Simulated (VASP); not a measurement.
# Ta (Im-3m) in VASP: a series of runs, part 2 of 2

VASP 6.6.1.

## (3) Single point, PBE

INCAR reads:

```
ALGO = Normal
EDIFF = 1E-6
ENCUT = 500
GGA = PE
GGA_COMPAT = F
ISIF = 2
ISMEAR = -1
LASPH = T
LCHARG = T
LELF = T
LREAL = F
LVHAR = T
LWAVE = F
NBANDS = 12
NELM = 120
PREC = Accurate
SIGMA = 0.05
```

KPOINTS reads:

```
k-points
0
Gamma
  13 13 13
```

POSCAR reads:

```
Ta
1.0
   -1.6412540000      1.6412540000      1.6412540000
    1.6412540000     -1.6412540000      1.6412540000
    1.6412540000      1.6412540000     -1.6412540000
Ta
1
Direct
    0.0000000000      0.0000000000      0.0000000000
```

Potentials or basis: VASP PAW PBE potentials, release 64 (Ta_pv).

On the command line:

```
cat potpaw_PBE.64/Ta_pv/POTCAR > POTCAR
mpirun -np 1 vasp_std > vasp.out
```

OUTCAR:

```text
EDIFF = 1E-6
   ENCUT = 500
   GGA = PE
   ISIF = 2
   ISMEAR = -1
   LASPH = T
   LREAL = F
   NELM = 120
   PREC = Accurate

 ion  position               nearest neighbor table
   1  0.000  0.000  0.000-

  LATTYP: Found a body centered cubic cell.
 ALAT       =     3.2825080000

  Lattice vectors:

 A1 = (  -1.6412540000,   1.6412540000,   1.6412540000)
 A2 = (   1.6412540000,  -1.6412540000,   1.6412540000)
 A3 = (   1.6412540000,   1.6412540000,  -1.6412540000)

Analysis of symmetry for initial positions (statically):
=====================================================================
 Subroutine PRICEL returns:
 Original cell was already a primitive cell.

 Routine SETGRP: Setting up the symmetry group for a
 body centered cubic supercell.

 Subroutine GETGRP returns: Found 48 space group operations
 (whereof 48 operations were pure point group operations)
 out of a pool of 48 trial point group operations.

The static configuration has the point symmetry O_h .

Analysis of symmetry for dynamics (positions and initial velocities):
=====================================================================
 Subroutine PRICEL returns:
 Original cell was already a primitive cell.

 Routine SETGRP: Setting up the symmetry group for a
 body centered cubic supercell.

 Subroutine GETGRP returns: Found 48 space group operations
 (whereof 48 operations were pure point group operations)
 out of a pool of 48 trial point group operations.

The dynamic configuration has the point symmetry O_h .

 Subroutine INISYM returns: Found 48 space group operations
 (whereof 48 operations are pure point group operations),
 and found     1 'primitive' translations

----------------------------------------------------------------------------------------

                                     Primitive cell

  volume of cell :      17.6843

  direct lattice vectors                    reciprocal lattice vectors
    -1.641254000  1.641254000  1.641254000     0.000000000  0.304645107  0.304645107
     1.641254000 -1.641254000  1.641254000     0.304645107  0.000000000  0.304645107
     1.641254000  1.641254000 -1.641254000     0.304645107  0.304645107  0.000000000

  length of vectors
     2.842735316  2.842735316  2.842735316     0.430833242  0.430833242  0.430833242

  position of ions in fractional coordinates (direct lattice)
     0.000000000  0.000000000  0.000000000

  ion indices of the primitive-cell ions
   primitive index   ion index
                 1           1

----------------------------------------------------------------------------------------

 KPOINTS: k-points

Automatic generation of k-mesh.
 Grid dimensions read from file:
 generate k-points for:   13   13   13

 Generating k-lattice:

  Cartesian coordinates                     Fractional coordinates (reciprocal lattice)
     0.000000000  0.023434239  0.023434239     0.076923077  0.000000000  0.000000000
     0.023434239  0.000000000  0.023434239     0.000000000  0.076923077  0.000000000
     0.023434239  0.023434239  0.000000000     0.000000000  0.000000000  0.076923077

  Length of vectors
     0.033141019  0.033141019  0.033141019

  Shift w.r.t. Gamma in fractional coordinates (k-lattice)
     0.000000000  0.000000000  0.000000000

 Subroutine IBZKPT returns following result:
 ===========================================

 Found     84 irreducible k-points:

 Following reciprocal coordinates:
            Coordinates               Weight
  0.000000  0.000000  0.000000      1.000000
  0.076923  0.000000  0.000000     12.000000
  0.153846  0.000000  0.000000     12.000000
  0.230769  0.000000  0.000000     12.000000
  0.307692  0.000000  0.000000     12.000000
  0.384615  0.000000  0.000000     12.000000
[... 16 lines left out ...]
  0.153846  0.076923  0.076923     24.000000
  0.230769  0.076923  0.076923     24.000000
 [... further k-points ...]
   k-points           NKPTS =     84   k-points in BZ     NKDIM =     84   number of bands    NBANDS=     12
   number of dos      NEDOS =    301   number of ions     NIONS =      1
   total plane-waves  NPLWV =  13824
   dimension x,y,z NGX =    24 NGY =   24 NGZ =   24
   dimension x,y,z NGXF=    48 NGYF=   48 NGZF=   48
   ions per type =               1
   NGX,Y,Z   is equivalent  to a cutoff of  14.04, 14.04, 14.04 a.u.
   NGXF,Y,Z  is equivalent  to a cutoff of  28.07, 28.07, 28.07 a.u.
 SYSTEM =  unknown system
   PREC   = accura    normal or accurate (medium, high low for compatibility)
   ISTART =      0    job   : 0-new  1-cont  2-samecut
   ICHARG =      2    charge: 1-file 2-atom 10-const
   ISPIN  =      1    spin polarized calculation?
   LNONCOLLINEAR =      F non collinear calculations
   LSORBIT =      F    spin-orbit coupling
   LASPH  =      T    aspherical Exc in radial PAW
   ENCUT  =  500.0 eV  36.75 Ry    6.06 a.u.   5.18  5.18  5.18*2*pi/ulx,y,z
   NELM   =    120;   NELMIN=  2; NELMDL= -5     # of ELM steps
   EDIFF  = 0.1E-05   stopping-criterion for ELM
   LREAL  =      F    real-space projection
   EDIFFG = 0.1E-04   stopping-criterion for IOM
   NSW    =      0    number of steps for IOM
   IBRION =     -1    ionic relax: 0-MD 1-quasi-New 2-CG
   NFREE  =      0    steps in history (QN), initial steepest desc. (CG)
   ISIF   =      2    stress and relaxation
   ISYM   =      2    0-nonsym 1-usesym 2-fastsym
   POTIM  = 0.5000    time-step for ionic-motion
   TEBEG  =    0.0;   TEEND  =   0.0 temperature during run
   PSTRESS=    0.0 pullay stress
   NELECT =      11.0000    total number of electrons
   NUPDOWN=      -1.0000    fix difference up-down
   EMIN   =  10.00;   EMAX   =-10.00  energy-range for DOS
   EFERMI =   0.00;   METHOD = LEGACY
   ISMEAR =    -1;   SIGMA  =   0.05  broadening in eV -4-tet -1-fermi 0-gaus
   EFERMI_NEDOS =   21; number of points for ismear=-14 and -15
   IALGO  =     38    algorithm
   IMIX   =      4    mixing-type and parameters
     AMIX     =   0.40;   BMIX     =  1.00
     AMIX_MAG =   1.60;   BMIX_MAG =  1.00
  volume/ion in A,a.u.               =      17.68       119.34
  Fermi-wavevector in a.u.,A,eV,Ry     =   1.397472  2.640840 26.571217  1.952929
  Thomas-Fermi vector in A             =   2.520725
   LORBIT       =      0    0 simple, 1 ext, 2 COOP (PROOUT), +10 PAW based schemes
   GGA     = PE    functional components
   LHFCALC =     F    Hartree Fock is set to
   AEXX    =    0.0000 exact exchange contribution
   IVDW    =     0    specifies the selected vdW correction
   LEPSILON=     F    determine dielectric tensor
   LRPA    =     F    only Hartree local field effects (RPA)
 non-spin polarized calculation
  energy-cutoff  :      500.00
  volume of cell :       17.68
 maximum number of plane-waves:       466
 NGX is ok and might be reduce to    24

 number of electron      11.0000002 magnetization

 Free energy of the ion-electron system (eV)
  ---------------------------------------------------
  ext. energy  EPLUGINS =         0.00000000
  ---------------------------------------------------
  free energy    TOTEN  =       -11.80282112 eV

  energy without entropy =      -11.78975382  energy(sigma->0) =      -11.79628747

 E-fermi :   5.6036     XC(G=0): -12.7133

 val. band max:        5.5849455407   @ k =   0.3077   0.0769   0.0769
 cond. band min:       5.6179323412   @ k =   0.2308   0.0000   0.0000
 fundamental gap:      0.0329868006
 Fermi energy:         5.6035949026

 k-point     1 :       0.0000    0.0000    0.0000
  band No.  band energies     occupation
      1     -27.3674      2.00000
      2     -27.3674      2.00000
      3     -27.3674      2.00000
      4      -2.3504      2.00000
      5       6.3682      0.00000
      6       6.3682      0.00000
      7       6.3682      0.00000
      8       9.7073      0.00000
      9       9.7073      0.00000
     10      20.7339      0.00000
     11      20.7339      0.00000
     12      20.7339      0.00000
[... 331 lines left out ...]
 k-point    24 :       0.2308    0.0769    0.0769
  band No.  band energies     occupation
      1     -28.2626      2.00000
      2     -27.6409      2.00000
      3     -27.4367      2.00000
      4       1.1700      2.00000
      5       4.4944      2.00000
      6       4.9481      2.00000
      7       9.5153      0.00000
      8      10.1477      0.00000
      9      11.3249      0.00000
     10      20.3549      0.00000
     11      20.5160      0.00000
     12      20.8595      0.00000

 [... further k-points ...]

------------------------ aborting loop because EDIFF is reached ----------------------------------------

  FORCE on cell =-STRESS in cart. coord.  units (eV):
  Direction    XX          YY          ZZ          XY          YZ          ZX
  --------------------------------------------------------------------------------------
  -------------------------------------------------------------------------------------
  Total        0.8499825      0.8499825      0.8499825     -0.0000000     -0.0000000      0.0000000
  in kB       77.0075323     77.0075323     77.0075323     -0.0000000     -0.0000000      0.0000000
  external PRESSURE =      77.0075323 kB  Pullay stress =       0.0000000 kB

 VOLUME and BASIS-vectors are now :
 -----------------------------------------------------------------------------
  energy-cutoff  :      500.00
  volume of cell :       17.68
      direct lattice vectors                 reciprocal lattice vectors
    -1.641254000  1.641254000  1.641254000     0.000000000  0.304645107  0.304645107
     1.641254000 -1.641254000  1.641254000     0.304645107  0.000000000  0.304645107
     1.641254000  1.641254000 -1.641254000     0.304645107  0.304645107  0.000000000

 POSITION                                       TOTAL-FORCE (eV/Angst)
 -----------------------------------------------------------------------------------
      0.00000      0.00000      0.00000        -0.000000      0.000000     -0.000000
 -----------------------------------------------------------------------------------
    total drift:                                0.000000      0.000000      0.000000

  FREE ENERGIE OF THE ION-ELECTRON SYSTEM (eV)
  ---------------------------------------------------
  free  energy   TOTEN  =       -11.8028211173 eV

  energy  without entropy=      -11.7897538223  energy(sigma->0) =      -11.79628747
```

OSZICAR:

```text
N       E                     dE             d eps       ncg     rms          rms(c)
DAV:   1     0.587106205834E+02    0.58711E+02   -0.59866E+03  2016   0.856E+02
DAV:   2    -0.113114339111E+02   -0.70022E+02   -0.68317E+02  2228   0.240E+02
DAV:   3    -0.122496936963E+02   -0.93826E+00   -0.93238E+00  2424   0.265E+01
DAV:   4    -0.122520559803E+02   -0.23623E-02   -0.23622E-02  2248   0.142E+00
DAV:   5    -0.122520636619E+02   -0.76816E-05   -0.76807E-05  2404   0.779E-02    0.140E+01
DAV:   6    -0.119100343384E+02    0.34203E+00   -0.27151E-01  2328   0.566E+00    0.687E+00
DAV:   7    -0.118037182038E+02    0.10632E+00   -0.25393E-01  2324   0.509E+00    0.380E-01
DAV:   8    -0.118028410536E+02    0.87715E-03   -0.76379E-03  2172   0.726E-01    0.145E-01
DAV:   9    -0.118028284721E+02    0.12582E-04   -0.97244E-05  2356   0.111E-01    0.274E-02
DAV:  10    -0.118028210523E+02    0.74198E-05   -0.35079E-06  2212   0.202E-02    0.220E-03
DAV:  11    -0.118028211173E+02   -0.64992E-07   -0.11822E-07  1244   0.392E-03
   1 F= -.11802821E+02 E0= -.11796287E+02  d E =-.130673E-01
```

It took 8.1 s on 1 thread of Intel Xeon 8481C, shared host; peak memory 0.15 GiB.

What came out:

```
Free energy            : -11.8028 eV
Pressure               : 7.7 GPa
Band gap on the k mesh : zero (an odd number of electrons rules out a gap without spin polarisation)
```

Caveat: the cell stands under pressure; spin-orbit coupling is left out, which moves the levels of the heavy elements.

The gap in the log of VASP goes by the Fermi energy; the results here count the filled bands.